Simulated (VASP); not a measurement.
## Na3TlTe2: relaxation of cell and atoms with PBE

Crystal: Na3TlTe2.

```
Na Tl Te
1.0
     3.88275    2.24171    4.01261
    -3.88275    2.24171    4.01261
     0.00000   -4.48342    4.01261
Na Tl Te
3 1 2
Direct
  0.33024 0.87122 0.33024
  0.33024 0.33024 0.87122
  0.87122 0.33024 0.33024
  0.72702 0.72702 0.72702
  0.97122 0.97122 0.97122
  0.36544 0.36544 0.36544
```

The cell was generated, and may not be a known phase.

```json
{
  "Program": "VASP 6.6.1",
  "Task": "relaxation of cell and atoms",
  "Functional": "PBE",
  "Potentials or basis": "VASP PAW PBE potentials, release 64 (Na_pv, Tl_d, Te)",
  "Cutoff": "600 eV",
  "k mesh": "6 × 6 × 6",
  "Occupations": "gaussian, width 0.02 eV",
  "Spin": "no spin polarisation",
  "Dipole correction": "no",
  "Further INCAR settings": "ALGO = Normal; EDIFF = 1e-07; IBRION = 2; EDIFFG = -0.01; NSW = 100; ISIF = 3"
}
```

The pressure after relaxing is 0.0 GPa. The largest force after relaxing is 0.004 eV/Å. The band gap on the k mesh is 1.54 eV (least direct gap 1.55 eV).

Forces on the atoms (eV/Å):
```
Na  -0.001  0.000  0.003
Na   0.000 -0.001  0.003
Na   0.001  0.000  0.003
Tl   0.000  0.000 -0.002
Te   0.000  0.000 -0.004
Te   0.000  0.000 -0.003
```

Final structure:
```
Na Tl Te
1.0
     3.88275    2.24171    4.01261
    -3.88275    2.24171    4.01261
     0.00000   -4.48342    4.01261
Na Tl Te
3 1 2
Cartesian
  -2.1005 1.2127 6.1461
  0.0000 -2.4254 6.1461
  2.1005 1.2127 6.1461
  0.0000 0.0000 8.7517
  0.0000 0.0000 11.6913
  0.0000 0.0000 4.3991
```

Levels at points of the mesh, in eV from the valence-band top:
```
           k point  band 20  band 21  band 22  band 23  band 24  band 25  band 26  band 27
(0.00, 0.00, 0.00)    -1.08    -0.95    -0.16    -0.16     1.69     1.69     3.29     3.55
(0.50, 0.00, 0.00)    -1.06    -0.84    -0.36    -0.23     1.86     2.07     2.92     3.53
(0.50, 0.50, 0.00)    -1.19    -0.79    -0.32     0.00     1.58     2.59     3.71     4.10
(0.50, 0.50, 0.50)    -1.42    -1.01    -1.01    -0.16     2.78     2.78     3.25     5.54
```

Run time: 6.6 min on 1 thread of Intel Xeon 8259CL, on a shared host, peak memory 0.44 GiB.

Caveat: the relaxation stopped at its first step, so nothing moved; spin-orbit coupling is left out, which moves the levels of the heavy elements. A k mesh can miss the band edges.
